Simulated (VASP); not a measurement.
# GaAs in VASP: a series of runs, part 2 of 2

VASP 6.6.1. Earlier steps stand in the parts before.

**3. Electric field gradients, LDA (volume scaled by 1.04)**

File INCAR:

```
ALGO = Normal
EDIFF = 1E-8
ENCUT = 520
ISIF = 2
ISMEAR = -1
LASPH = T
LCHARG = F
LEFG = T
LREAL = F
LWAVE = F
NBANDS = 16
NELM = 60
PREC = Accurate
SIGMA = 0.05
```

File KPOINTS:

```
k-points
0
Gamma
  11 11 11
```

File POSCAR:

```
GaAs
1.0
    0.0000000000      2.8640496607      2.8640496607
    2.8640496607      0.0000000000      2.8640496607
    2.8640496607      2.8640496607      0.0000000000
Ga As
1 1
Direct
    0.0000000000      0.0000000000      0.0000000000
    0.7500000000      0.7500000000      0.7500000000
```

Potentials or basis: VASP PAW LDA potentials, release 64 (Ga_d, As).

Launch:

```sh
> cat potpaw_LDA.64/Ga_d/POTCAR potpaw_LDA.64/As/POTCAR > POTCAR
> mpirun -np 1 vasp_std > vasp.out
```

OUTCAR:

```text
EDIFF = 1E-8
   ENCUT = 520
   ISIF = 2
   ISMEAR = -1
   LASPH = T
   LREAL = F
   NELM = 60
   PREC = Accurate

 ion  position               nearest neighbor table
   1  0.000  0.000  0.000-   2 2.48   2 2.48   2 2.48   2 2.48
   2  0.750  0.750  0.750-   1 2.48   1 2.48   1 2.48   1 2.48

  LATTYP: Found a face centered cubic cell.
 ALAT       =     5.7280993214

  Lattice vectors:

 A1 = (   0.0000000000,   2.8640496607,   2.8640496607)
 A2 = (   2.8640496607,   0.0000000000,   2.8640496607)
 A3 = (   2.8640496607,   2.8640496607,   0.0000000000)

Analysis of symmetry for initial positions (statically):
=====================================================================
 Subroutine PRICEL returns:
 Original cell was already a primitive cell.

 Routine SETGRP: Setting up the symmetry group for a
 face centered cubic supercell.

 Subroutine GETGRP returns: Found 24 space group operations
 (whereof 24 operations were pure point group operations)
 out of a pool of 48 trial point group operations.

The static configuration has the point symmetry T_d .

Analysis of symmetry for dynamics (positions and initial velocities):
=====================================================================
 Subroutine PRICEL returns:
 Original cell was already a primitive cell.

 Routine SETGRP: Setting up the symmetry group for a
 face centered cubic supercell.

 Subroutine GETGRP returns: Found 24 space group operations
 (whereof 24 operations were pure point group operations)
 out of a pool of 48 trial point group operations.

The dynamic configuration has the point symmetry T_d .

 Subroutine INISYM returns: Found 24 space group operations
 (whereof 24 operations are pure point group operations),
[... 149 lines left out ...]
 Fermi energy:         3.5267510308

 k-point     1 :       0.0000    0.0000    0.0000
  band No.  band energies     occupation
      1     -11.4256      2.00000
      2     -11.4256      2.00000
      3     -11.4256      2.00000
      4     -11.3564      2.00000
      5     -11.3564      2.00000
      6      -9.0571      2.00000
[... 433 lines left out ...]
      3     -11.4104      2.00000
      4     -11.3590      2.00000
      5     -11.3546      2.00000
      6      -8.1565      2.00000
[... 8 lines left out ...]
     15      13.3517      0.00000
     16      14.0111      0.00000

 [... further k-points ...]
[... 5 lines left out ...]
  --------------------------------------------------------------------------------------
  -------------------------------------------------------------------------------------
  Total       -1.1577622     -1.1577622     -1.1577622      0.0000000      0.0000000     -0.0000000
  in kB      -39.4782881    -39.4782881    -39.4782881      0.0000000      0.0000000     -0.0000000
  external PRESSURE =     -39.4782881 kB  Pullay stress =       0.0000000 kB

 VOLUME and BASIS-vectors are now :
 -----------------------------------------------------------------------------
  energy-cutoff  :      520.00
  volume of cell :       46.99
      direct lattice vectors                 reciprocal lattice vectors
     0.000000000  2.864049661  2.864049661    -0.174577978  0.174577978  0.174577978
     2.864049661  0.000000000  2.864049661     0.174577978 -0.174577978  0.174577978
     2.864049661  2.864049661  0.000000000     0.174577978  0.174577978 -0.174577978

 POSITION                                       TOTAL-FORCE (eV/Angst)
 -----------------------------------------------------------------------------------
      0.00000      0.00000      0.00000        -0.000000     -0.000000     -0.000000
      4.29607      4.29607      4.29607         0.000000      0.000000      0.000000
 -----------------------------------------------------------------------------------
    total drift:                               -0.000000     -0.000000     -0.000000

  FREE ENERGIE OF THE ION-ELECTRON SYSTEM (eV)
  ---------------------------------------------------
  free  energy   TOTEN  =        -9.6050007737 eV

  energy  without entropy=       -9.6047323517  energy(sigma->0) =       -9.60486656

 Electric field gradients (V/A^2)
---------------------------------------------------------------------
 ion       V_xx      V_yy      V_zz      V_xy      V_xz      V_yz
---------------------------------------------------------------------
   1      -0.000    -0.000     0.000    -0.001    -0.001    -0.001
   2      -0.000     0.000     0.000     0.000     0.000     0.000
---------------------------------------------------------------------

 Electric field gradients after diagonalization (V/A^2)
 (convention: |V_zz| > |V_xx| > |V_yy|)
----------------------------------------------------------------------
 ion       V_xx      V_yy      V_zz     asymmetry (V_yy - V_xx)/ V_zz
----------------------------------------------------------------------
   1       0.001     0.001    -0.003       0.000
   2      -0.000    -0.000     0.001       0.000
----------------------------------------------------------------------

           NMR quadrupolar parameters

 Cq : quadrupolar parameter    Cq=e*Q*V_zz/h
 eta: asymmetry parameters     (V_yy - V_xx)/ V_zz
 Q  : nuclear electric quadrupole moment in mb (millibarn)
----------------------------------------------------------------------
 ion       Cq(MHz)       eta       Q (mb)
----------------------------------------------------------------------
   1      -0.000       0.000       1.000
   2       0.000       0.000       1.000
----------------------------------------------------------------------
```

OSZICAR:

```text
N       E                     dE             d eps       ncg     rms          rms(c)
DAV:   1     0.847552697253E+02    0.84755E+02   -0.90017E+03  1816   0.154E+03
DAV:   2    -0.286099462318E+01   -0.87616E+02   -0.83848E+02  2088   0.316E+02
DAV:   3    -0.970907167691E+01   -0.68481E+01   -0.68259E+01  2168   0.672E+01
DAV:   4    -0.981562309619E+01   -0.10655E+00   -0.10654E+00  2168   0.937E+00
DAV:   5    -0.981709523506E+01   -0.14721E-02   -0.14721E-02  2280   0.998E-01    0.285E+00
DAV:   6    -0.964462018958E+01    0.17248E+00   -0.21291E-01  2776   0.772E+00    0.166E+00
DAV:   7    -0.960833990505E+01    0.36280E-01   -0.55033E-02  2600   0.167E+00    0.516E-01
DAV:   8    -0.960500196155E+01    0.33379E-02   -0.81076E-03  2200   0.972E-01    0.893E-02
DAV:   9    -0.960498856990E+01    0.13392E-04   -0.63959E-04  2240   0.328E-01    0.422E-02
DAV:  10    -0.960499582677E+01   -0.72569E-05   -0.35726E-05  2504   0.543E-02    0.220E-02
DAV:  11    -0.960500089193E+01   -0.50652E-05   -0.68364E-06  2152   0.404E-02    0.207E-03
DAV:  12    -0.960500077157E+01    0.12036E-06   -0.48713E-07  2440   0.975E-03    0.173E-03
DAV:  13    -0.960500077368E+01   -0.21105E-08   -0.80472E-08  2288   0.202E-03
   1 F= -.96050008E+01 E0= -.96048666E+01  d E =-.268422E-03
```

stdout:

```text
POSCAR found type information on POSCAR GaAs
 POSCAR found :  2 types and       2 ions
 scaLAPACK will be used
 LDA part: xc-table for (Slater(with rela. corr.)+CA(PZ))
 , standard interpolation
 POSCAR, INCAR and KPOINTS ok, starting setup
 FFT: planning ... GRIDC
 FFT: planning ... GRID_SOFT
 FFT: planning ... GRID
 WAVECAR not read
 entering main loop
ion   1

ion   2
```

Run time: 71 s. Hardware: 1 thread of AMD EPYC 7R13, shared host; peak memory 0.15 GiB.

Results:

- Free energy: -9.6050 eV
- Pressure: -3.9 GPa

Caveat: without QUAD_EFG the Cq values of the log hold for a quadrupole moment of 1 mb, not for the nuclei.

**4. Electric field gradients, LDA (equal xy, yz and zx shear strains of +3 %)**

File INCAR:

```
PREC = Accurate
ENCUT = 400
EDIFF = 1E-8
ISMEAR = -1
SIGMA = 0.05
LREAL = F
LASPH = T
NELM = 120
ALGO = Normal
ISIF = 2
LWAVE = F
LCHARG = F
GGA = CA
LEFG = T
NBANDS = 16
GGA_COMPAT = F
```

File KPOINTS:

```
Automatic mesh
0
Gamma
  11 11 11
```

File POSCAR:

```
GaAs
1.0
    0.0848055000      2.8692527500      2.8692527500
    2.8692527500      0.0848055000      2.8692527500
    2.8692527500      2.8692527500      0.0848055000
Ga As
1 1
Direct
    0.0000000000      0.0000000000      0.0000000000
    0.7500000000      0.7500000000      0.7500000000
```

Potentials or basis: VASP PAW LDA potentials, release 64 (Ga_d, As).

Launch:

```sh
> cat potpaw_LDA.64/Ga_d/POTCAR potpaw_LDA.64/As/POTCAR > POTCAR
> mpirun -np 1 vasp_std > vasp.out
```

OUTCAR:

```text
PREC = Accurate
   ENCUT = 400
   EDIFF = 1E-8
   ISMEAR = -1
   LREAL = F
   LASPH = T
   NELM = 120
   ISIF = 2
   GGA = CA

 ion  position               nearest neighbor table
   1  0.000  0.000  0.000-   2 2.42   2 2.42   2 2.42   2 2.52
   2  0.750  0.750  0.750-   1 2.42   1 2.42   1 2.42   1 2.52

  LATTYP: Found a trigonal (rhomboedric) cell.
 ALAT       =     4.0586222613
 COS(alpha) =     0.5293254421

  Lattice vectors:

 A1 = (   0.0848055000,   2.8692527500,   2.8692527500)
 A2 = (   2.8692527500,   0.0848055000,   2.8692527500)
[... 668 lines left out ...]
  free  energy   TOTEN  =        -9.6096336359 eV

  energy  without entropy=       -9.6095610865  energy(sigma->0) =       -9.60959736

 Electric field gradients (V/A^2)
---------------------------------------------------------------------
 ion       V_xx      V_yy      V_zz      V_xy      V_xz      V_yz
---------------------------------------------------------------------
   1      -0.000     0.000    -0.000    12.853    12.853    12.853
   2      -0.000     0.000    -0.000    13.094    13.094    13.094
---------------------------------------------------------------------

 Electric field gradients after diagonalization (V/A^2)
 (convention: |V_zz| > |V_xx| > |V_yy|)
----------------------------------------------------------------------
 ion       V_xx      V_yy      V_zz     asymmetry (V_yy - V_xx)/ V_zz
----------------------------------------------------------------------
   1     -12.853   -12.853    25.707       0.000
   2     -13.094   -13.094    26.189       0.000
----------------------------------------------------------------------

           NMR quadrupolar parameters

 Cq : quadrupolar parameter    Cq=e*Q*V_zz/h
 eta: asymmetry parameters     (V_yy - V_xx)/ V_zz
 Q  : nuclear electric quadrupole moment in mb (millibarn)
----------------------------------------------------------------------
 ion       Cq(MHz)       eta       Q (mb)
----------------------------------------------------------------------
   1       0.062       0.000       1.000
   2       0.063       0.000       1.000
----------------------------------------------------------------------
```

stdout:

```text
POSCAR found type information on POSCAR GaAs
 POSCAR found :  2 types and       2 ions
 scaLAPACK will be used
 LDA part: xc-table for (Slater(with rela. corr.)+CA(PZ))
 , standard interpolation
 POSCAR, INCAR and KPOINTS ok, starting setup
 FFT: planning ... GRIDC
 FFT: planning ... GRID_SOFT
 FFT: planning ... GRID
 WAVECAR not read
 entering main loop
ion   1

ion   2
```

It took 61 s on 1 thread of Intel Xeon Platinum 8375C at 2.90GHz (Ice Lake), shared host; peak memory 0.19 GiB.

Results:

```
Free energy            : -9.6096 eV
Pressure               : -1.5 GPa
Largest force          : 0.287 eV/Å
Band gap on the k mesh : 0.27 eV, direct
```

Forces in eV/Å, atoms in the order of the input:
```
Ga  -0.166 -0.166 -0.166
As   0.166  0.166  0.166
```

Stress tensor (GPa, compression positive):
```
-1.51 -2.08 -2.08
-2.08 -1.51 -2.08
-2.08 -2.08 -1.51
```

Levels at points of the mesh, in eV from the valence-band top:
```csv
k point,band 7,band 8,band 9,band 10,band 11,band 12
"(0.00, 0.00, 0.00)",-0.20,0.00,0.00,0.27,3.29,3.84
```

Electric field gradients, principal values (V/Å²):
```tsv
atom	least	middle	greatest (by size)
1 Ga	-12.853	-12.853	25.707
2 As	-13.094	-13.094	26.189
```

Caveat: the cell differs from its parent crystal (equal xy, yz and zx shear strains of +3 %); without QUAD_EFG the Cq values of the log hold for a quadrupole moment of 1 mb, not for the nuclei.

**5. Electric field gradients, LDA (volume scaled by 0.9405)**

File INCAR:

```
ALGO = Normal
EDIFF = 1E-8
ENCUT = 520
ISIF = 2
ISMEAR = -1
LASPH = T
LCHARG = F
LEFG = T
LREAL = F
LWAVE = F
NBANDS = 16
NELM = 100
PREC = Accurate
SIGMA = 0.05
```

File KPOINTS:

```
k-points
0
Gamma
  11 11 11
```

File POSCAR:

```
GaAs
1.0
    0.0000000000      2.7696338872      2.7696338872
    2.7696338872      0.0000000000      2.7696338872
    2.7696338872      2.7696338872      0.0000000000
Ga As
1 1
Direct
    0.0000000000      0.0000000000      0.0000000000
    0.7500000000      0.7500000000      0.7500000000
```

Potentials or basis: VASP PAW LDA potentials, release 64 (Ga_d, As).

Launch:

```sh
> cat potpaw_LDA.64/Ga_d/POTCAR potpaw_LDA.64/As/POTCAR > POTCAR
> mpirun -np 1 vasp_std > vasp.out
```

OUTCAR:

```text
EDIFF = 1E-8
   ENCUT = 520
   ISIF = 2
   ISMEAR = -1
   LASPH = T
   LREAL = F
   NELM = 100
   PREC = Accurate

 ion  position               nearest neighbor table
   1  0.000  0.000  0.000-   2 2.40   2 2.40   2 2.40   2 2.40
   2  0.750  0.750  0.750-   1 2.40   1 2.40   1 2.40   1 2.40

  LATTYP: Found a face centered cubic cell.
 ALAT       =     5.5392677744

  Lattice vectors:

 A1 = (   0.0000000000,   2.7696338872,   2.7696338872)
 A2 = (   2.7696338872,   0.0000000000,   2.7696338872)
 A3 = (   2.7696338872,   2.7696338872,   0.0000000000)

Analysis of symmetry for initial positions (statically):
=====================================================================
 Subroutine PRICEL returns:
 Original cell was already a primitive cell.

 Routine SETGRP: Setting up the symmetry group for a
 face centered cubic supercell.

 Subroutine GETGRP returns: Found 24 space group operations
[... 643 lines left out ...]
  volume of cell :       42.49
      direct lattice vectors                 reciprocal lattice vectors
     0.000000000  2.769633887  2.769633887    -0.180529276  0.180529276  0.180529276
     2.769633887  0.000000000  2.769633887     0.180529276 -0.180529276  0.180529276
     2.769633887  2.769633887  0.000000000     0.180529276  0.180529276 -0.180529276

 POSITION                                       TOTAL-FORCE (eV/Angst)
 -----------------------------------------------------------------------------------
      0.00000      0.00000      0.00000        -0.000000     -0.000000     -0.000000
      4.15445      4.15445      4.15445         0.000000      0.000000      0.000000
 -----------------------------------------------------------------------------------
    total drift:                                0.000000      0.000000      0.000000

  FREE ENERGIE OF THE ION-ELECTRON SYSTEM (eV)
  ---------------------------------------------------
  free  energy   TOTEN  =        -9.6259324233 eV

  energy  without entropy=       -9.6259314003  energy(sigma->0) =       -9.62593191

 Electric field gradients (V/A^2)
---------------------------------------------------------------------
 ion       V_xx      V_yy      V_zz      V_xy      V_xz      V_yz
---------------------------------------------------------------------
   1      -0.000    -0.000    -0.000    -0.003    -0.003    -0.003
   2      -0.000    -0.000    -0.000    -0.000    -0.000    -0.000
---------------------------------------------------------------------

 Electric field gradients after diagonalization (V/A^2)
 (convention: |V_zz| > |V_xx| > |V_yy|)
----------------------------------------------------------------------
 ion       V_xx      V_yy      V_zz     asymmetry (V_yy - V_xx)/ V_zz
----------------------------------------------------------------------
   1       0.003     0.003    -0.006       0.000
   2       0.000     0.000    -0.000       0.000
----------------------------------------------------------------------

           NMR quadrupolar parameters

 Cq : quadrupolar parameter    Cq=e*Q*V_zz/h
 eta: asymmetry parameters     (V_yy - V_xx)/ V_zz
 Q  : nuclear electric quadrupole moment in mb (millibarn)
----------------------------------------------------------------------
 ion       Cq(MHz)       eta       Q (mb)
----------------------------------------------------------------------
   1      -0.000       0.000       1.000
   2      -0.000       0.000       1.000
----------------------------------------------------------------------
```

stdout:

```text
POSCAR found type information on POSCAR GaAs
 POSCAR found :  2 types and       2 ions
 scaLAPACK will be used
 LDA part: xc-table for (Slater(with rela. corr.)+CA(PZ))
 , standard interpolation
 POSCAR, INCAR and KPOINTS ok, starting setup
 FFT: planning ... GRIDC
 FFT: planning ... GRID_SOFT
 FFT: planning ... GRID
 WAVECAR not read
 entering main loop
ion   1

ion   2
```

Run time: 19 s. Hardware: 1 thread of Intel Xeon 6975P-C (Granite Rapids), shared host; peak memory 0.17 GiB.

Results:

| Quantity | Value |
| --- | --- |
| Free energy | -9.6259 eV |
| Pressure | 3.1 GPa |
| Band gap on the k mesh | 0.80 eV, direct |

Caveat: without QUAD_EFG the Cq values of the log hold for a quadrupole moment of 1 mb, not for the nuclei. A k mesh can miss the band edges.

**6. The runs side by side**

| cell | cutoff (eV) | gap on the mesh (eV) | pressure (GPa) |
| --- | --- | --- | --- |
| a = 4.011 Å, angles 60.0°, 2 atoms | 520 | 0.26 | -2.2 |
| a = 4.050 Å, angles 60.0°, 2 atoms | 520 | - | -3.9 |
| a = 4.059 Å, angles 58.0°, 2 atoms | 400 | 0.27 | -1.5 |
| a = 3.917 Å, angles 60.0°, 2 atoms | 520 | 0.80 | 3.1 |

Alike in all rows: task electric field gradients; level LDA; potentials or basis VASP PAW LDA potentials, release 64 (Ga_d, As); no spin polarisation; k mesh 11 × 11 × 11; smearing fermi-dirac 0.05 eV.

Total energies depend on the potentials used, so only differences within one code and one set of settings carry meaning.
